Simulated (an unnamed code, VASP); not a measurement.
One calculation of Rb, two programs

The input INCAR:

```
SYSTEM = Rb
PREC = Accurate ; ENCUT = 600
EDIFF = 1E-6 ; ISMEAR = 0
SIGMA = 0.1 ; LREAL = .FALSE.
LASPH = .TRUE. ; NELM = 100
ALGO = Fast ; ISIF = 3
LWAVE = .FALSE. ; LCHARG = .FALSE.
GGA = PE ; IBRION = 2
NSW = 90 ; EDIFFG = -0.04
```

Contents of KPOINTS:

```
regular mesh
0
G
  4 4 2
  0 0 0
```

Contents of POSCAR:

```
Rb
1.0
    5.7400000000      0.0000000000      0.0000000000
    0.0000000000      4.6400000000      0.0000000000
    0.0000000000      0.0000000000     12.3800000000
Rb
4
Direct
    0.0470000000      0.2500000000      0.8930000000
    0.4530000000      0.7500000000      0.3930000000
    0.5470000000      0.2500000000      0.6070000000
    0.9530000000      0.7500000000      0.1070000000
```

Input for the unnamed code:

```yaml
crystal:
  lattice:
    - [5.74, 0.0, 0.0]
    - [0.0, 4.64, 0.0]
    - [0.0, 0.0, 12.38]
  atoms:
    - { symbol: Rb, position: [0.047, 0.25, 0.893] }
    - { symbol: Rb, position: [0.453, 0.75, 0.393] }
    - { symbol: Rb, position: [0.547, 0.25, 0.607] }
    - { symbol: Rb, position: [0.953, 0.75, 0.107] }
basis:
  ecutwfc: 420
kpoints:
  mp_grid: { grid: [4, 4, 2] }
hamiltonian:
  xc: pbe
scf:
  occupations: { method: gaussian, width: 0.1 }
  lower_state_search: "off"
output:
  forces: true
  stress: true
  eigenvalues: true
relax:
  adjacent_minimum: "off"
  f_tol: 0.04
  max_steps: 70
  cell: { stress_tol: 0.4 }
```

Alike in both runs: task relaxation of cell and atoms; functional PBE; k mesh 4 × 4 × 2; occupations gaussian, width 0.1 eV; no spin polarisation.

|  | VASP | unnamed code |
| --- | --- | --- |
| version | VASP 6.6.1 | unnamed code |
| potentials or method | VASP PAW PBE potentials, release 64 (Rb_sv) | scalar-relativistic, plane waves, PAW |
| plane-wave cutoff (eV) | 600 | 420 |
| valence electrons in the cell | 36 | 36 |

|  | VASP | unnamed code | unnamed code less VASP |
| --- | --- | --- | --- |
| gap on the k mesh at the Fermi level, each at its own relaxed structure (eV) | none | none | - |
| relaxed volume (Å³/atom) | 95.39 | 93.19 | -2.201 |
| relaxed length of the cell vector where the two differ most in proportion (Å) | 17.504 | 15.662 | -1.8411 |

A gap of «none» marks a metal or a gap that the smearing closes. One of these differences is far larger than is usual between the two programs; its cause wasn't traced.

Noted on VASP's run: the volume moved by over 15 %.
